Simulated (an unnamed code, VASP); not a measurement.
One calculation of V3MoS8, two programs

```
V Mo S
1.0
     3.19028    1.84191    6.84251
    -3.19028    1.84191    6.84251
     0.00000   -3.68382    6.84251
V Mo S
3 1 8
Direct
  0.50000 0.00000 0.00000
  0.00000 0.50000 0.00000
  0.00000 0.00000 0.50000
  0.50000 0.50000 0.50000
  0.74376 0.23220 0.74376
  0.74376 0.74376 0.23220
  0.23220 0.74376 0.74376
  0.23799 0.23799 0.23799
  0.25624 0.76780 0.25624
  0.25624 0.25624 0.76780
  0.76780 0.25624 0.25624
  0.76201 0.76201 0.76201
```

Alike in both runs: functional PBE; k mesh 6 × 6 × 6; occupations gaussian, width 0.1 eV; collinear spin.

The unnamed code relaxed the structure, and its values are those at the end. VASP's run is a single point on that final structure, the one shown.

```csv
,VASP,unnamed code
version,VASP 6.6.1,unnamed code
potentials or method,"VASP PAW PBE potentials, release 64 (V_sv, Mo_sv, S)","scalar-relativistic, plane waves, PAW"
plane-wave cutoff (eV),520,420
valence electrons in the cell,101,101
```

```tsv
	VASP	unnamed code	unnamed code less VASP
gap on the k mesh at the Fermi level (eV)	none	none	-
pressure (GPa)	-0.3	0.0	+0.28
rms of the force components (eV/Å)	0.004	0.000	-0.0041
net moment per atom (μB)	0.00	0.11	+0.102
size of the moment on the site where the two differ most (μB)	0.01	0.33	+0.320
```

The net moments are unlike, so the other rows may belong to different states. Site moments also hang on the region over which each program counts them. A gap of «none» marks a metal or a gap that the smearing closes.

How long it took:

- unnamed code: 15 min of wall time on 1 thread of an Intel Xeon Platinum 8259CL (Skylake/Cascade Lake), started by `dft run input.yaml --threads 1 --pin off --max-ram 2560MiB --backend cpu --events-out ev --progress --plain --runs-dir out`.

Each run was timed once on a shared host, so it is rough. The unnamed code's time covers its whole relaxation, of 8 steps. The unnamed code was a development build.
